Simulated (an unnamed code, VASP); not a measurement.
# Ga2SiS in VASP and in the unnamed code

Contents of INCAR:

```
SYSTEM = Ga2SiS
ALGO = Normal
EDIFF = 1E-7
EDIFFG = -0.08
ENCUT = 500
GGA = PE
GGA_COMPAT = .False.
IBRION = 2
ISIF = 3
ISMEAR = 0
LASPH = .True.
LCHARG = .False.
LREAL = .False.
LWAVE = .False.
NELM = 120
NELMIN = 4
NSW = 36
PREC = Accurate
SIGMA = 0.15
```

KPOINTS

```
k-points
0
Gamma
  4 4 3
  0 0 0
```

Contents of POSCAR:

```
Ga2SiS
1.0
    3.7100000000      0.0000000000      0.0000000000
    0.0000000000      3.7100000000      0.0000000000
    0.0000000000      0.0000000000      5.2500000000
Ga Si S
2 1 1
Direct
    0.5000000000      0.0000000000      0.7600000000
    0.0000000000      0.5000000000      0.2400000000
    0.0000000000      0.0000000000      0.0000000000
    0.5000000000      0.5000000000      0.5000000000
```

Input for the unnamed code:

```yaml
crystal:
  lattice:
    - [3.71, 0.0, 0.0]
    - [0.0, 3.71, 0.0]
    - [0.0, 0.0, 5.25]
  atoms:
    - { symbol: Ga, position: [0.5, 0.0, 0.76] }
    - { symbol: Ga, position: [0.0, 0.5, 0.24] }
    - { symbol: Si, position: [0.0, 0.0, 0.0] }
    - { symbol: S, position: [0.5, 0.5, 0.5] }
basis:
  ecutwfc: 420
kpoints:
  mp_grid: { grid: [4, 4, 3] }
hamiltonian:
  xc: pbe
scf:
  occupations: { method: gaussian, width: 0.15 }
  lower_state_search: "off"
output:
  forces: true
  stress: true
  eigenvalues: true
relax:
  adjacent_minimum: "off"
  f_tol: 0.08
  max_steps: 16
  cell: { stress_tol: 0.8 }
```

Alike in both runs: task relaxation of cell and atoms; functional PBE; k mesh 4 × 4 × 3; occupations gaussian, width 0.15 eV; no spin polarisation.

|  | VASP | unnamed code |
| --- | --- | --- |
| version | VASP 6.6.1 | unnamed code |
| potentials or method | VASP PAW PBE potentials, release 64 (Ga_d, Si, S) | scalar-relativistic, plane waves, PAW |
| plane-wave cutoff (eV) | 500 | 420 |
| valence electrons in the cell | 36 | 36 |

VASP gave:

```
gap on the k mesh at the Fermi level, each at its own relaxed structure (eV)  : 0.46
relaxed volume (Å³/atom)                                                      : 22.31
relaxed length of the cell vector where the two differ most in proportion (Å) : 5.366
```

Question: Estimate the unnamed code's values.

Answer: gap on the k mesh at the Fermi level, each at its own relaxed structure (eV): 0.44; relaxed volume (Å³/atom): 22.23; relaxed length of the cell vector where the two differ most in proportion (Å): 5.342.

The k mesh is coarse, so the values compare programs but aren't converged. Noted on VASP's run: the volume moved by over 15 %.

How long it took:

|  | VASP | unnamed code |
| --- | --- | --- |
| wall time | not given | 24 s |
| run on | 1 core | 1 thread |
| processor | Intel Xeon 8259CL | Intel Xeon at 2.5 GHz (Skylake/Cascade Lake) |
| launch command | `mpirun -np 1 vasp_std > vasp.out` | `dft run input.yaml --threads 1 --pin off --max-ram 2560MiB --backend cpu --events-out ev --progress --plain --runs-dir out` |

Each run was timed once on a host shared with other jobs, which can slow it. The unnamed code's time covers its whole relaxation, of 5 steps. The unnamed code was a development build.
